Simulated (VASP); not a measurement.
RaS, 2 atoms in the cell. Symmetry: Pm-3m, No. 221, cubic system. Conventional cell: a = 3.941 Å, b = 3.941 Å, c = 3.941 Å, α = 90.00°, β = 90.00°, γ = 90.00°. Within 4.5 Å of Ra (site symmetry m-3m) lie 8 S at 3.41 Å and 6 Ra at 3.94 Å. S (site symmetry m-3m) has 8 Ra at 3.41 Å and 6 S at 3.94 Å within 4.5 Å. 

```yaml
Program: VASP 6.6.1
Task: single point
Functional: r2SCAN
Dispersion: D4
Potentials_or_basis: VASP PAW PBE potentials, release 64 (Ra_sv, S)
Cutoff: 550 eV
k_mesh: 6 × 6 × 6
Occupations: gaussian, width 0.05 eV
Spin: no spin polarisation
Dipole_correction: no
Further_INCAR_settings: ALGO = Normal; EDIFF = 1e-06; NBANDS = 15
```

Potentials or basis: VASP PAW PBE potentials, release 64 (Ra_sv, S).

Launch:

```sh
$ cat potpaw_PBE.64/Ra_sv/POTCAR potpaw_PBE.64/S/POTCAR > POTCAR
$ cp INCAR.step1 INCAR
$ mpirun -np 1 vasp_std > vasp.out
$ cp INCAR.step2 INCAR
$ mpirun -np 1 vasp_std > vasp.out
```

Hardware: 1 thread of Intel(R) Xeon(R) Platinum 8488C (Sapphire Rapids), on a shared host.

**Question.** Estimate the wall time of this run.

**Answer.** Wall time 52 s on 1 thread of Intel(R) Xeon(R) Platinum 8488C (Sapphire Rapids) (shared host), peak memory 0.19 GiB. Counts: k points 20.
